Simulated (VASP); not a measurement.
# Zr2B (P4/nmm) in VASP: a series of runs, part 2 of 2

VASP 6.6.1. Earlier steps stand in the parts before.

### 5 Relaxation of cell and atoms, PBE

INCAR

```
ALGO = Normal ; EDIFF = 1E-6
EDIFFG = -0.04 ; ENCUT = 600
GGA = PE ; IBRION = 2
ISIF = 3 ; ISMEAR = 0
LASPH = T ; LCHARG = F
LREAL = F ; LWAVE = F
NELM = 100 ; NSW = 90
PREC = Accurate ; SIGMA = 0.1
```

KPOINTS

```
k-points
0
Gamma
  6 6 4
```

POSCAR

```
Zr2B
1.0
    3.2384395800      0.0000000000      0.0000000000
    0.0000000000      3.2384395800      0.0000000000
    0.0000000000      0.0000000000      6.6180819400
Zr B
4 2
Direct
    0.5000000000      0.0000000000      0.3692381400
    0.0000000000      0.5000000000      0.6307618600
    0.5000000000      0.5000000000      0.0000000000
    0.0000000000      0.0000000000      0.0000000000
    0.0000000000      0.5000000000      0.2731478500
    0.5000000000      0.0000000000      0.7268521500
```

Potentials or basis: VASP PAW PBE potentials, release 64 (Zr_sv, B).

Command:

```
cat potpaw_PBE.64/Zr_sv/POTCAR potpaw_PBE.64/B/POTCAR > POTCAR
mpirun -np 1 vasp_std > vasp.out
```

OUTCAR:

```text
EDIFF = 1E-6
   EDIFFG = -0.04
   ENCUT = 600
   GGA = PE
   IBRION = 2
   ISIF = 3
   ISMEAR = 0
   LASPH = T
   LREAL = F
   NELM = 100
   NSW = 90
   PREC = Accurate

 ion  position               nearest neighbor table
   1  0.500  0.000  0.369-   6 2.37   5 2.38   5 2.38   5 2.38   5 2.38   2 2.87   2 2.87   2 2.87
                             2 2.87   4 2.93   3 2.93   4 2.93   3 2.93
   2  0.000  0.500  0.631-   5 2.37   6 2.38   6 2.38   6 2.38   6 2.38   1 2.87   1 2.87   1 2.87
                             1 2.87   3 2.93   4 2.93   4 2.93   3 2.93
   3  0.500  0.500  0.000-   4 2.29   4 2.29   4 2.29   4 2.29   6 2.43   6 2.43   5 2.43   5 2.43
                             2 2.93   1 2.93   2 2.93   1 2.93
   4  0.000  0.000  0.000-   3 2.29   3 2.29   3 2.29   3 2.29   5 2.43   6 2.43   6 2.43   5 2.43
                             1 2.93   2 2.93   2 2.93   1 2.93
   5  0.000  0.500  0.273-   2 2.37   1 2.38   1 2.38   1 2.38   1 2.38   4 2.43   4 2.43   3 2.43
                             3 2.43
   6  0.500  0.000  0.727-   1 2.37   2 2.38   2 2.38   2 2.38   2 2.38   3 2.43   4 2.43   4 2.43
[... 2010 lines left out ...]
  free  energy   TOTEN  =       -48.0494195222 eV

  energy  without entropy=      -48.0028663733  energy(sigma->0) =      -48.02614295

[... ionic steps 4 to 10 ...]

--------------------------------------- Ionic step       11  -------------------------------------------

 number of electron      53.9999999 magnetization

------------------------ aborting loop because EDIFF is reached ----------------------------------------
[... 75 lines left out ...]
--------------------------------------- Ionic step       13  -------------------------------------------

 number of electron      53.9999999 magnetization

 Free energy of the ion-electron system (eV)
  ---------------------------------------------------
  ext. energy  EPLUGINS =         0.00000000
  ---------------------------------------------------
  free energy    TOTEN  =       -48.20251643 eV

  energy without entropy =      -48.16683623  energy(sigma->0) =      -48.18467633

 E-fermi :   8.8680     XC(G=0): -11.5396

 val. band max:        8.8632754693   @ k =   0.5000   0.3333   0.0000
 cond. band min:       8.8804397628   @ k =   0.1667   0.0000   0.2500
 fundamental gap:      0.0171642935
 Fermi energy:         8.8680174150
[... 873 lines left out ...]
  FREE ENERGIE OF THE ION-ELECTRON SYSTEM (eV)
  ---------------------------------------------------
  free  energy   TOTEN  =       -48.2025164347 eV

  energy  without entropy=      -48.1668362292  energy(sigma->0) =      -48.18467633

 reached required accuracy - stopping structural energy minimisation
```

It took 14 min on 1 thread of Intel Xeon Platinum 8259CL at 2.50GHz (Skylake/Cascade Lake), shared host; peak memory 0.24 GiB.

What came out:

| Item | Value |
| --- | --- |
| Free energy | -48.2025 eV |
| Relaxed volume | 16.74 Å³/atom |
| Relaxed cell | a = 3.784 Å, b = 3.784 Å, c = 7.016 Å, α = 90.00°, β = 90.00°, γ = 90.00° |
| Space group after relaxing (to 0.1 Å) | P4/nmm (No. 129) |
| Energy gained by relaxing | 1253.1 meV/atom |
| Ionic steps | 13 |
| Pressure after relaxing | 0.0 GPa |
| Largest force after relaxing | 0.028 eV/Å |
| Band gap on the k mesh | zero (bands 27 and 28 overlap by 1.36 eV) |

Forces in eV/Å, atoms in the order of the input:
```
Zr   0.000  0.000  0.028
Zr   0.000  0.000 -0.028
Zr   0.000  0.000  0.000
Zr   0.000  0.000  0.000
B    0.000  0.000  0.000
B    0.000  0.000  0.000
```

Stress tensor (GPa, compression positive):
```
 0.03  0.00  0.00
 0.00  0.03  0.00
 0.00  0.00 -0.11
```

Step by step:
| step | energy change (eV) | largest force (eV/Å) | pressure (GPa) | volume (Å³) |
| --- | --- | --- | --- | --- |
| 1 | 0.0000 | 0.8554 | 99.32 | 69.41 |
| 2 | 0.6524 | 0.1367 | -24.96 | 168.71 |
| 3 | -7.3657 | 0.3843 | -5.30 | 104.74 |
| 4 | -7.4206 | 0.3804 | -2.24 | 102.10 |
| 5 | -7.4282 | 0.3760 | -0.54 | 100.77 |
| 6 | -7.5082 | 0.1499 | 0.21 | 100.26 |
| 7 | -7.5156 | 0.1035 | 0.57 | 100.03 |
| 8 | -7.5156 | 0.1111 | 0.60 | 100.01 |
| 9 | -7.5169 | 0.0797 | -0.49 | 100.85 |
| 10 | -7.5172 | 0.0885 | -0.17 | 100.60 |
| 11 | -7.5180 | 0.0578 | -0.10 | 100.54 |
| 12 | -7.5185 | 0.0567 | 0.04 | 100.43 |
| 13 | -7.5188 | 0.0279 | -0.01 | 100.46 |

Final structure:
```yaml
crystal:
  lattice:
    - [3.78408, 0.00000, 0.00000]
    - [0.00000, 3.78408, 0.00000]
    - [0.00000, 0.00000, 7.01607]
  atoms:
    - { symbol: Zr, position: [0.50000, 0.00000, 0.36910] }
    - { symbol: Zr, position: [0.00000, 0.50000, 0.63090] }
    - { symbol: Zr, position: [0.50000, 0.50000, 0.00000] }
    - { symbol: Zr, position: [0.00000, 0.00000, 0.00000] }
    - { symbol: B, position: [0.00000, 0.50000, 0.27184] }
    - { symbol: B, position: [0.50000, 0.00000, 0.72816] }
```

Levels at points of the mesh, in eV from the Fermi level:
```tsv
k point	band 23	band 24	band 25	band 26	band 27	band 28	band 29	band 30	band 31	band 32
(0.00, 0.00, 0.00)	-1.84	-1.45	-1.08	-0.16	1.02	1.02	1.16	1.16	1.32	1.78
(0.50, 0.00, 0.00)	-1.31	-1.31	-0.88	-0.88	0.33	0.33	1.33	1.33	2.47	2.47
(0.50, 0.50, 0.00)	-1.36	-1.36	-0.61	-0.61	-0.15	-0.15	0.97	0.97	3.16	3.16
(0.00, 0.00, 0.50)	-1.72	-1.12	-0.30	-0.09	0.19	0.19	0.40	1.36	1.36	1.68
(0.50, 0.00, 0.50)	-1.34	-1.34	-0.48	-0.48	0.67	0.67	1.39	1.39	2.20	2.20
(0.50, 0.50, 0.50)	-0.95	-0.95	-0.41	-0.41	-0.34	-0.34	-0.25	-0.25	3.39	3.39
```

Caveat: the volume moved by over 15 % at a fixed basis, so the end points are rough.

### 6 Single point, PBE, collinear spin

This run uses another cell than the first one, of 16.72 Å³/atom.

INCAR

```
SYSTEM = Zr2B
  PREC = Accurate
  ENCUT = 520
  EDIFF = 1E-6
  ISMEAR = 0
  SIGMA = 0.1
  LREAL = .False.
  LASPH = .True.
  NELM = 150
  ALGO = Normal
  ISIF = 2
  LWAVE = .False.
  LCHARG = .False.
  ISPIN = 2
  MAGMOM = 1 1 1 1 0 0
  LORBIT = 11
  LMAXMIX = 4
  GGA = PE
  NBANDS = 40
```

KPOINTS

```
regular mesh
0
Gamma
  4 4 4
  0 0 0
```

POSCAR

```
Zr2B
1.0
    3.7825105921      0.0000000000      0.0000000000
    0.0000000000      3.7825105921      0.0000000000
    0.0000000000      0.0000000000      7.0117331190
Zr B
4 2
Direct
    0.5000000000      0.0000000000      0.3694067127
    0.0000000000      0.5000000000      0.6305932873
    0.5000000000      0.5000000000      0.0000000000
    0.0000000000      0.0000000000      0.0000000000
    0.0000000000      0.5000000000      0.2716781536
    0.5000000000      0.0000000000      0.7283218464
```

Potentials or basis: VASP PAW PBE potentials, release 64 (Zr_sv, B).

Command:

```
cat potpaw_PBE.64/Zr_sv/POTCAR potpaw_PBE.64/B/POTCAR > POTCAR
mpirun -np 1 vasp_std > vasp.out
```

OUTCAR:

```text
SYSTEM = Zr2B
   PREC = Accurate
   ENCUT = 520
   EDIFF = 1E-6
   ISMEAR = 0
   LREAL = .False.
   LASPH = .True.
   NELM = 150
   ISIF = 2
   ISPIN = 2
   LORBIT = 11
   GGA = PE

 ion  position               nearest neighbor table
   1  0.500  0.000  0.369-   6 2.52   5 2.76   5 2.76   5 2.76   5 2.76   3 3.21   4 3.21   4 3.21
                             3 3.21   2 3.24   2 3.24   2 3.24   2 3.24
   2  0.000  0.500  0.631-   5 2.52   6 2.76   6 2.76   6 2.76   6 2.76   3 3.21   3 3.21   4 3.21
                             4 3.21   1 3.24   1 3.24   1 3.24   1 3.24
   3  0.500  0.500  0.000-   4 2.67   4 2.67   4 2.67   4 2.67   6 2.68   6 2.68   5 2.68   5 2.68
                             2 3.21   1 3.21   2 3.21   1 3.21
   4  0.000  0.000  0.000-   3 2.67   3 2.67   3 2.67   3 2.67   5 2.68   6 2.68   6 2.68   5 2.68
                             1 3.21   2 3.21   2 3.21   1 3.21
   5  0.000  0.500  0.272-   2 2.52   3 2.68   4 2.68   4 2.68   3 2.68   1 2.76   1 2.76   1 2.76
                             1 2.76
   6  0.500  0.000  0.728-   1 2.52   3 2.68   4 2.68   3 2.68   4 2.68   2 2.76   2 2.76   2 2.76
                             2 2.76

  LATTYP: Found a simple tetragonal cell.
 ALAT       =     3.7825105921
 C/A-ratio  =     1.8537246488

  Lattice vectors:

 A1 = (   3.7825105921,   0.0000000000,   0.0000000000)
 A2 = (   0.0000000000,   3.7825105921,   0.0000000000)
 A3 = (   0.0000000000,   0.0000000000,   7.0117331190)

Analysis of symmetry for initial positions (statically):
[... 1725 lines left out ...]

 VOLUME and BASIS-vectors are now :
 -----------------------------------------------------------------------------
  energy-cutoff  :      520.00
  volume of cell :      100.32
      direct lattice vectors                 reciprocal lattice vectors
     3.782510592  0.000000000  0.000000000     0.264374673  0.000000000  0.000000000
     0.000000000  3.782510592  0.000000000     0.000000000  0.264374673  0.000000000
     0.000000000  0.000000000  7.011733119     0.000000000  0.000000000  0.142618092

 POSITION                                       TOTAL-FORCE (eV/Angst)
 -----------------------------------------------------------------------------------
      1.89126      0.00000      2.59018        -0.000000      0.000000     -0.004469
      0.00000      1.89126      4.42155         0.000000      0.000000      0.004469
      1.89126      1.89126      0.00000         0.000000      0.000000      0.000000
      0.00000      0.00000      0.00000         0.000000     -0.000000      0.000000
      0.00000      1.89126      1.90493         0.000000      0.000000     -0.047343
      1.89126      0.00000      5.10680         0.000000      0.000000      0.047343
 -----------------------------------------------------------------------------------
    total drift:                                0.000000      0.000000      0.000000

  FREE ENERGIE OF THE ION-ELECTRON SYSTEM (eV)
  ---------------------------------------------------
  free  energy   TOTEN  =       -48.2090599728 eV

  energy  without entropy=      -48.1651411136  energy(sigma->0) =      -48.18710054

 total charge

# of ion       s       p       d       tot
------------------------------------------
    1        2.176   5.990   1.544   9.710
    2        2.176   5.990   1.544   9.710
    3        2.236   5.974   1.958  10.168
    4        2.236   5.974   1.958  10.168
    5        0.679   0.975   0.000   1.655
    6        0.679   0.975   0.000   1.655
--------------------------------------------------
tot         10.183  25.880   7.003  43.066

 magnetization (x)

# of ion       s       p       d       tot
------------------------------------------
    1        0.000   0.000   0.000   0.000
    2        0.000   0.000   0.000   0.000
    3        0.000   0.000   0.000   0.000
    4        0.000   0.000   0.000   0.000
    5       -0.000  -0.000   0.000  -0.000
    6       -0.000  -0.000   0.000  -0.000
--------------------------------------------------
tot          0.000  -0.000   0.000   0.000
```

Wall time 3.5 min (1 thread of Intel Xeon Platinum 8259CL at 2.50GHz (Skylake/Cascade Lake), shared host); peak memory 0.28 GiB.

What came out:

```
Free energy                                           : -48.2091 eV
Pressure                                              : 0.6 GPa
Largest force                                         : 0.047 eV/Å
Band gap on the k mesh                                : zero (filled and empty bands overlap)
Net moment                                            : 0.00 μB per cell
Valence electrons inside the program's atomic spheres : Zr 9.71, 10.17 (each value once); B 1.66
```

Forces in eV/Å, atoms in the order of the input:
```
Zr   0.000  0.000 -0.004
Zr   0.000  0.000  0.004
Zr   0.000  0.000  0.000
Zr   0.000  0.000  0.000
B    0.000  0.000 -0.047
B    0.000  0.000  0.047
```

Caveat: the k points lie up to 0.42 Å⁻¹ apart, too coarse for converged energies and pressures of a metal.

### 7 Summary

| task | spin | cell | k mesh | cutoff (eV) | gap on the mesh (eV) | pressure (GPa) | largest force (eV/Å) |
| --- | --- | --- | --- | --- | --- | --- | --- |
| single point | off | a = 3.238, b = 3.238, c = 6.618 Å, 6 atoms, atomic positions A | 6 × 6 × 4 | 520 | none | 99.3 | 0.86 |
| single point | off | a = 3.783, b = 3.783, c = 7.012 Å, 6 atoms, atomic positions B | 6 × 6 × 4 | 520 | none | 0.1 | - |
| single point | off | a = 3.771, b = 3.771, c = 7.059 Å, 6 atoms, atomic positions C | 10 × 10 × 6 | 520 | none | 0.1 | - |
| relaxation of cell and atoms | off | relaxed from a = 3.238, b = 3.238, c = 6.618 Å, 6 atoms, atomic positions A | 6 × 6 × 4 | 600 | none | 0.0 | 0.03 |
| single point | collinear | a = 3.783, b = 3.783, c = 7.012 Å, 6 atoms, atomic positions B | 4 × 4 × 4 | 520 | none | 0.6 | 0.05 |

Alike in all rows: level PBE; potentials or basis VASP PAW PBE potentials, release 64 (Zr_sv, B); smearing gaussian 0.1 eV.

Caveats: some runs use coarse meshes; the stress differs along the axes, from 75 to 112 GPa (at least some runs); the volume moved by over 15 % at a fixed basis, so the end points are rough (at least some runs).

Absolute energies hang on the potentials; compare differences alone.

The gap in the log of VASP goes by the Fermi energy; the results here count the filled bands.